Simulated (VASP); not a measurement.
# EuS (Fm-3m) in VASP: further runs

EuS is run at these levels: r2SCAN; tasks: single point.

All numbers are computed with VASP 6.6.1; they aren't measurements. Logs are shortened: lines on timing, memory, paths and dates and some standing lists are left out, and cuts for length are marked.

### 1 The cell of the first run

The structure is cubic, space group Fm-3m (No. 225). Conventional cell: a = 5.917 Å, b = 5.917 Å, c = 5.917 Å, α = 90.00°, β = 90.00°, γ = 90.00°. Within 3.9 Å of Eu (site symmetry m-3m) lie 6 S at 2.96 Å. Within 3.9 Å of S (site symmetry m-3m) lie 6 Eu at 2.96 Å.

### 2 Single point, r2SCAN, collinear spin, ferromagnetic start

Contents of POSCAR:

```
EuS
1.0
    0.0000000000      2.9585094648      2.9585094648
    2.9585094648      0.0000000000      2.9585094648
    2.9585094648      2.9585094648      0.0000000000
Eu S
1 1
Direct
    0.0000000000      0.0000000000      0.0000000000
    0.5000000000      0.5000000000      0.5000000000
```

Contents of INCAR.step1:

```
ALGO = Normal ; EDIFF = 1E-5
ENCUT = 800 ; GGA = PE
GGA_COMPAT = F ; ISMEAR = -1
ISPIN = 2 ; LASPH = T
LCHARG = F ; LMAXMIX = 6
LREAL = F ; LWAVE = T
MAGMOM = 7 0 ; NBANDS = 22
NELM = 200 ; PREC = Accurate
SIGMA = 0.05
```

Contents of INCAR.step2:

```
ALGO = Normal ; EDIFF = 1E-6
ENCUT = 800 ; GGA_COMPAT = F
ISIF = 2 ; ISMEAR = -1
ISPIN = 2 ; ISTART = 1
LASPH = T ; LCHARG = F
LMAXMIX = 6 ; LMIXTAU = T
LORBIT = 11 ; LREAL = F
LWAVE = F ; MAGMOM = 7 0
METAGGA = R2SCAN ; NBANDS = 22
NELM = 200 ; PREC = Accurate
SIGMA = 0.05
```

Contents of KPOINTS:

```
k-points
0
Gamma
  8 8 8
```

Potentials or basis: VASP PAW PBE potentials, release 64 (Eu, S).

Command:

```
$ cat potpaw_PBE.64/Eu/POTCAR potpaw_PBE.64/S/POTCAR > POTCAR
$ cp INCAR.step1 INCAR
$ mpirun -np 1 vasp_std > vasp.out
$ cp INCAR.step2 INCAR
$ mpirun -np 1 vasp_std > vasp.out
```

OUTCAR:

```text
EDIFF = 1E-6
   ENCUT = 800
   ISIF = 2
   ISMEAR = -1
   ISPIN = 2
   ISTART = 1
   LASPH = T
   LORBIT = 11
   LREAL = F
   METAGGA = R2SCAN
   NELM = 200
   PREC = Accurate

 ion  position               nearest neighbor table
   1  0.000  0.000  0.000-   2 2.96   2 2.96   2 2.96   2 2.96   2 2.96   2 2.96
   2  0.500  0.500  0.500-   1 2.96   1 2.96   1 2.96   1 2.96   1 2.96   1 2.96

  LATTYP: Found a face centered cubic cell.
 ALAT       =     5.9170189296

  Lattice vectors:

 A1 = (   0.0000000000,   2.9585094648,   2.9585094648)
 A2 = (   2.9585094648,   0.0000000000,   2.9585094648)
 A3 = (   2.9585094648,   2.9585094648,   0.0000000000)

Analysis of symmetry for initial positions (statically):
=====================================================================
 Subroutine PRICEL returns:
 Original cell was already a primitive cell.

 Routine SETGRP: Setting up the symmetry group for a
 face centered cubic supercell.

 Subroutine GETGRP returns: Found 48 space group operations
 (whereof 48 operations were pure point group operations)
 out of a pool of 48 trial point group operations.

The static configuration has the point symmetry O_h .

Analysis of symmetry for dynamics (positions and initial velocities):
=====================================================================
 Subroutine PRICEL returns:
 Original cell was already a primitive cell.

 Routine SETGRP: Setting up the symmetry group for a
 face centered cubic supercell.

 Subroutine GETGRP returns: Found 48 space group operations
 (whereof 48 operations were pure point group operations)
 out of a pool of 48 trial point group operations.

The dynamic configuration has the point symmetry O_h .

Analysis of structural, dynamic, and magnetic symmetry:
=====================================================================
 Subroutine PRICEL returns:
 Original cell was already a primitive cell.

 Routine SETGRP: Setting up the symmetry group for a
 face centered cubic supercell.

 Subroutine GETGRP returns: Found 48 space group operations
 (whereof 48 operations were pure point group operations)
 out of a pool of 48 trial point group operations.

The overall configuration has the point symmetry O_h .

 Subroutine INISYM returns: Found 48 space group operations
 (whereof 48 operations are pure point group operations),
 and found     1 'primitive' translations
[... 108 lines left out ...]
   EMIN   =  10.00;   EMAX   =-10.00  energy-range for DOS
   EFERMI =   0.00;   METHOD = LEGACY
   ISMEAR =    -1;   SIGMA  =   0.05  broadening in eV -4-tet -1-fermi 0-gaus
   EFERMI_NEDOS =   21; number of points for ismear=-14 and -15
   IALGO  =     38    algorithm
   IMIX   =      4    mixing-type and parameters
     AMIX     =   0.40;   BMIX     =  1.00
     AMIX_MAG =   1.60;   BMIX_MAG =  1.00
  volume/ion in A,a.u.               =      25.90       174.75
  Fermi-wavevector in a.u.,A,eV,Ry     =   1.249015  2.360297 21.225628  1.560040
  Thomas-Fermi vector in A             =   2.383076
   LORBIT       =     11    0 simple, 1 ext, 2 COOP (PROOUT), +10 PAW based schemes
   METAGGA = R2SCAN    functional components
   LHFCALC =     F    Hartree Fock is set to
   AEXX    =    0.0000 exact exchange contribution
   IVDW    =     0    specifies the selected vdW correction
   LEPSILON=     F    determine dielectric tensor
   LRPA    =     F    only Hartree local field effects (RPA)
 spin polarized calculation
  energy-cutoff  :      800.00
  volume of cell :       51.79
 maximum number of plane-waves:      2698
   NGX = 19   NGY = 19   NGZ = 19

 number of electron      23.0000002 magnetization       6.9881010

 Free energy of the ion-electron system (eV)
  ---------------------------------------------------
  ext. energy  EPLUGINS =         0.00000000
  ---------------------------------------------------
  free energy    TOTEN  =       -52.63230356 eV

  energy without entropy =      -52.62461212  energy(sigma->0) =      -52.62845784

 E-fermi :   4.4636     XC(G=0): -10.1961

 val. band max:        4.3887307986   @ k =   0.1250   0.1250   0.0000
 cond. band min:       4.4882442164   @ k =   0.0000   0.0000   0.0000
 fundamental gap:      0.0995134178
 Fermi energy:         4.4635631210

 spin component 1

 k-point     1 :       0.0000    0.0000    0.0000
  band No.  band energies     occupation
      1     -38.4896      1.00000
      2     -16.5983      1.00000
      3     -16.5983      1.00000
      4     -16.5983      1.00000
      5      -9.8157      1.00000
      6       1.3740      1.00000
[... 589 lines left out ...]
     21      10.9980      0.00000
     22      12.1614      0.00000

 [... further k-points ...]

 spin component 2

 k-point     1 :       0.0000    0.0000    0.0000
  band No.  band energies     occupation
      1     -34.8282      1.00000
      2     -14.0102      1.00000
      3     -14.0102      1.00000
      4     -14.0102      1.00000
      5      -9.8164      1.00000
      6       1.5394      1.00000
[... 589 lines left out ...]
     21      12.3342      0.00000
     22      13.2935      0.00000

 [... further k-points ...]
[... 5 lines left out ...]
  --------------------------------------------------------------------------------------
  -------------------------------------------------------------------------------------
  Total       -0.5040583     -0.5040583     -0.5040583      0.0000000      0.0000000      0.0000000
  in kB      -15.5934589    -15.5934589    -15.5934589      0.0000000      0.0000000      0.0000000
  external PRESSURE =     -15.5934589 kB  Pullay stress =       0.0000000 kB

 VOLUME and BASIS-vectors are now :
 -----------------------------------------------------------------------------
  energy-cutoff  :      800.00
  volume of cell :       51.79
      direct lattice vectors                 reciprocal lattice vectors
     0.000000000  2.958509465  2.958509465    -0.169004022  0.169004022  0.169004022
     2.958509465  0.000000000  2.958509465     0.169004022 -0.169004022  0.169004022
     2.958509465  2.958509465  0.000000000     0.169004022  0.169004022 -0.169004022

 POSITION                                       TOTAL-FORCE (eV/Angst)
 -----------------------------------------------------------------------------------
      0.00000      0.00000      0.00000         0.000000     -0.000000      0.000000
      2.95851      2.95851      2.95851        -0.000000      0.000000     -0.000000
 -----------------------------------------------------------------------------------
    total drift:                                0.000000     -0.000000     -0.000000

  FREE ENERGIE OF THE ION-ELECTRON SYSTEM (eV)
  ---------------------------------------------------
  free  energy   TOTEN  =       -52.6323035648 eV

  energy  without entropy=      -52.6246121172  energy(sigma->0) =      -52.62845784

 total charge

# of ion       s       p       d       f       tot
--------------------------------------------------
    1        2.035   5.807   0.286   6.686  14.814
    2        1.305   2.473   0.000   0.000   3.778
--------------------------------------------------
tot          3.340   8.280   0.286   6.686  18.592

 magnetization (x)

# of ion       s       p       d       f       tot
--------------------------------------------------
    1       -0.026  -0.190   0.084   6.658   6.527
    2       -0.009  -0.072   0.000   0.000  -0.081
--------------------------------------------------
tot         -0.035  -0.262   0.084   6.658   6.446
```

It took 6.6 min on 1 thread of Intel Xeon Platinum 8488C (Sapphire Rapids), shared host; peak memory 0.39 GiB.

Results:

```
Free energy                                           : -52.6323 eV
Pressure                                              : -1.6 GPa
Band gap on the k mesh                                : zero (filled and empty bands overlap)
Net moment                                            : 6.99 μB per cell
Site moments                                          : Eu +6.53; S -0.08 μB
Valence electrons inside the program's atomic spheres : Eu 14.81; S 3.78
```

Levels at points of the mesh, in eV from the Fermi level:
Spin up:
```tsv
k point	band 12	band 13	band 14	band 15	band 16	band 17	band 18	band 19
(0.00, 0.00, 0.00)	-0.32	0.02	0.02	0.02	1.18	1.18	1.18	1.33
(0.50, 0.00, 0.00)	-0.34	-0.34	-0.31	-0.30	3.24	3.51	3.90	3.90
(0.50, 0.50, 0.00)	-0.37	-0.37	-0.31	-0.13	-0.13	3.28	3.71	4.88
```
Spin down:
```
           k point  band 4  band 5  band 6  band 7  band 8  band 9  band 10  band 11  band 12  band 13
(0.00, 0.00, 0.00)  -18.47  -14.28   -2.92   -2.92   -2.92    2.02     2.03     2.03     2.03     3.06
(0.50, 0.00, 0.00)  -18.50  -13.21   -5.47   -4.10   -4.10    3.26     4.42     5.15     5.15     5.28
(0.50, 0.50, 0.00)  -18.61  -13.95   -4.06   -3.27   -3.27   -0.09     4.36     4.66     5.58     5.80
```

Caveat: the PAW data sets were made with another functional, which shifts forces and pressure a little; spin-orbit coupling is left out, which moves the levels of the heavy elements; a cell with one magnetic atom can't hold antiferromagnetic order, which such compounds often take; semilocal functionals describe open f shells poorly, which spoils levels, moments and volumes.

### 3 Single point, r2SCAN, collinear spin, ferromagnetic start

This run uses another cell than the first one, of 26.95 Å³/atom.

Contents of POSCAR:

```
EuS
1.0
    0.0000000000      2.9982257404      2.9982257404
    2.9982257404      0.0000000000      2.9982257404
    2.9982257404      2.9982257404      0.0000000000
Eu S
1 1
Direct
    0.0000000000      0.0000000000      0.0000000000
    0.5000000000      0.5000000000      0.5000000000
```

Contents of INCAR.step1:

```
SYSTEM = EuS
PREC = Accurate
ENCUT = 800
ISMEAR = -1
SIGMA = 0.05
LREAL = .FALSE.
LASPH = .TRUE.
NELM = 200
ISPIN = 2
MAGMOM = 7 0
LMAXMIX = 6
NBANDS = 22
GGA = PE
ALGO = Normal
EDIFF = 1E-5
LWAVE = .TRUE.
LCHARG = .FALSE.
GGA_COMPAT = .FALSE.
```

Contents of INCAR.step2:

```
SYSTEM = EuS
PREC = Accurate
ENCUT = 800
EDIFF = 1E-6
ISMEAR = -1
SIGMA = 0.05
LREAL = .FALSE.
LASPH = .TRUE.
NELM = 200
ALGO = Normal
ISIF = 2
LWAVE = .FALSE.
LCHARG = .FALSE.
ISPIN = 2
MAGMOM = 7 0
LORBIT = 11
LMAXMIX = 6
METAGGA = R2SCAN
LMIXTAU = .TRUE.
NBANDS = 22
ISTART = 1
GGA_COMPAT = .FALSE.
```

Contents of KPOINTS:

```
Automatic mesh
0
G
  8 8 8
  0 0 0
```

Potentials or basis: VASP PAW PBE potentials, release 64 (Eu, S).

Command:

```
$ cat potpaw_PBE.64/Eu/POTCAR potpaw_PBE.64/S/POTCAR > POTCAR
$ cp INCAR.step1 INCAR
$ mpirun -np 1 vasp_std > vasp.out
$ cp INCAR.step2 INCAR
$ mpirun -np 1 vasp_std > vasp.out
```

Run time: 16 min. Hardware: 1 thread of Oxide Virtual Turin-like, shared host; peak memory 0.36 GiB.

Results (log left out):

| Property | Result |
| --- | --- |
| Free energy | -52.5998 eV |
| Pressure | -3.3 GPa |
| Band gap on the k mesh | zero (filled and empty bands overlap) |
| Net moment | 6.99 μB per cell |
| Site moments | Eu +6.54; S -0.08 μB |
| Valence electrons inside the program's atomic spheres | Eu 14.80; S 3.77 |

Levels at points of the mesh, in eV from the Fermi level:
Spin up:
```csv
k point,band 12,band 13,band 14,band 15,band 16,band 17,band 18,band 19
"(0.00, 0.00, 0.00)",-0.31,-0.01,-0.01,-0.01,1.10,1.21,1.21,1.21
"(0.50, 0.00, 0.00)",-0.34,-0.34,-0.31,-0.30,3.13,3.39,3.79,3.79
"(0.50, 0.50, 0.00)",-0.36,-0.36,-0.31,-0.15,-0.15,3.22,3.49,4.68
```
Spin down:
| k point | band 6 | band 7 | band 8 | band 9 | band 10 | band 11 |
| --- | --- | --- | --- | --- | --- | --- |
| (0.00, 0.00, 0.00) | -2.92 | -2.92 | -2.92 | 1.78 | 2.06 | 2.06 |
| (0.50, 0.00, 0.00) | -5.36 | -4.01 | -4.01 | 3.19 | 4.28 | 5.03 |
| (0.50, 0.50, 0.00) | -4.06 | -3.27 | -3.27 | 0.01 | 4.31 | 4.42 |

Caveat: the cell stands under tension; the PAW data sets were made with another functional, which shifts forces and pressure a little; spin-orbit coupling is left out, which moves the levels of the heavy elements; a cell with one magnetic atom can't hold antiferromagnetic order, which such compounds often take; semilocal functionals describe open f shells poorly, which spoils levels, moments and volumes.

### 4 Single point, r2SCAN, collinear spin, ferromagnetic start

This run uses another cell than the first one, of 27.48 Å³/atom.

Contents of POSCAR:

```
EuS
1.0
    0.0000000000      3.0176952843      3.0176952843
    3.0176952843      0.0000000000      3.0176952843
    3.0176952843      3.0176952843      0.0000000000
Eu S
1 1
Direct
    0.0000000000      0.0000000000      0.0000000000
    0.5000000000      0.5000000000      0.5000000000
```

Contents of INCAR.step1:

```
PREC = Accurate
ENCUT = 800
ISMEAR = -1
SIGMA = 0.05
LREAL = False
LASPH = True
NELM = 200
ISPIN = 2
MAGMOM = 7 0
LMAXMIX = 6
NBANDS = 22
GGA = PE
ALGO = Normal
EDIFF = 1E-5
LWAVE = True
LCHARG = False
GGA_COMPAT = False
```

Contents of INCAR.step2:

```
PREC = Accurate
ENCUT = 800
EDIFF = 1E-6
ISMEAR = -1
SIGMA = 0.05
LREAL = False
LASPH = True
NELM = 200
ALGO = Normal
ISIF = 2
LWAVE = False
LCHARG = False
ISPIN = 2
MAGMOM = 7 0
LORBIT = 11
LMAXMIX = 6
METAGGA = R2SCAN
LMIXTAU = True
NBANDS = 22
ISTART = 1
GGA_COMPAT = False
```

Contents of KPOINTS:

```
regular mesh
0
Gamma
  8 8 8
```

Command:

```
$ cat potpaw_PBE.64/Eu/POTCAR potpaw_PBE.64/S/POTCAR > POTCAR
$ cp INCAR.step1 INCAR
$ mpirun -np 1 vasp_std > vasp.out
$ cp INCAR.step2 INCAR
$ mpirun -np 1 vasp_std > vasp.out
```

It took 20 min on 1 thread of Oxide Virtual Turin-like, shared host; peak memory 0.36 GiB.

It converged, with:

```
Free energy                                           : -52.5753 eV
Pressure                                              : -4.1 GPa
Band gap on the k mesh                                : zero (filled and empty bands overlap)
Net moment                                            : 7.00 μB per cell
Site moments                                          : Eu +6.55; S -0.08 μB
Valence electrons inside the program's atomic spheres : Eu 14.80; S 3.76
```

Levels at points of the mesh, in eV from the Fermi level:
Spin up:
```
           k point  band 13  band 14  band 15  band 16  band 17  band 18
(0.00, 0.00, 0.00)    -0.02    -0.02    -0.02     1.00     1.23     1.23
(0.50, 0.00, 0.00)    -0.34    -0.31    -0.30     3.07     3.33     3.73
(0.50, 0.50, 0.00)    -0.36    -0.31    -0.16    -0.16     3.20     3.38
```
Spin down:
| k point | band 5 | band 6 | band 7 | band 8 | band 9 | band 10 | band 11 | band 12 |
| --- | --- | --- | --- | --- | --- | --- | --- | --- |
| (0.00, 0.00, 0.00) | -14.13 | -2.91 | -2.91 | -2.91 | 1.66 | 2.08 | 2.08 | 2.08 |
| (0.50, 0.00, 0.00) | -13.24 | -5.30 | -3.97 | -3.97 | 3.16 | 4.22 | 4.97 | 4.97 |
| (0.50, 0.50, 0.00) | -13.82 | -4.05 | -3.27 | -3.27 | 0.05 | 4.29 | 4.31 | 5.57 |

Caveat: the cell stands under tension; the PAW data sets were made with another functional, which shifts forces and pressure a little; spin-orbit coupling is left out, which moves the levels of the heavy elements; a cell with one magnetic atom can't hold antiferromagnetic order, which such compounds often take; semilocal functionals describe open f shells poorly, which spoils levels, moments and volumes. The state reached can hang on the start; a lower one may exist.

### 5 Summary

| cell | gap on the mesh (eV) | pressure (GPa) | moment (μB) |
| --- | --- | --- | --- |
| a = 4.184 Å, angles 60.0°, 2 atoms | none | -1.6 | 6.99 |
| a = 4.240 Å, angles 60.0°, 2 atoms | none | -3.3 | 6.99 |
| a = 4.268 Å, angles 60.0°, 2 atoms | none | -4.1 | 7.00 |

Alike in all rows: task single point; level r2SCAN; potentials or basis VASP PAW PBE potentials, release 64 (Eu, S); spin collinear, ferromagnetic start; k mesh 8 × 8 × 8; cutoff (eV) 800; smearing fermi-dirac 0.05 eV.

Caveats: the PAW data sets were made with another functional, which shifts forces and pressure a little; spin-orbit coupling is left out, which moves the levels of the heavy elements; a cell with one magnetic atom can't hold antiferromagnetic order, which such compounds often take; semilocal functionals describe open f shells poorly, which spoils levels, moments and volumes; the cell stands under tension (at least some runs).

Total energies depend on the potentials used, so only differences within one code and one set of settings carry meaning.

The gap in the log of VASP goes by the Fermi energy; the results here count the filled bands.